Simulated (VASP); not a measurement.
The system is Co.

```
Co
1.0
     2.49371    0.00000    0.00000
    -1.24686    2.15962    0.00000
     0.00000    0.00000    4.03009
Co
2
Direct
  0.33333 0.66667 0.25000
  0.66667 0.33333 0.75000
```

Base run:

- Program: VASP 6.6.1
- Functional: PBE
- Potentials or basis: VASP PAW PBE potentials, release 64 (Co)
- Cutoff: 520 eV
- k mesh: 20 × 20 × 12
- Occupations: gaussian, width 0.05 eV
- Spin: collinear spin, ferromagnetic start
- Starting moments: [1.5, 1.5] μB

Its results: pressure -0.8 GPa; net moment 3.19 μB per cell; site moments Co +1.62 μB.

Q: The run is repeated on the same cell with these changes: spin from collinear spin, ferromagnetic start to collinear spin, antiferromagnetic start; moments at the start from [1.5, 1.5] to [1.5, -1.5]. What comes out?

A: Pressure -7.2 GPa; net moment 0.00 μB per cell; site moments Co +0.93, -0.93 μB.

Caveats: the cell stands under tension (at least some runs); the antiferromagnetic order is the one typed at the start, and another may lie lower (at least some runs).

Of two timed runs behind this (PBE single point; inputs of 2 atoms), the shorter took 2.8 min of wall time and the longer 4 min, on one MPI rank of Intel Xeon Platinum 8488C (Sapphire Rapids). Launch command: `mpirun -np 1 vasp_std > vasp.out`. The hosts were shared with other jobs.
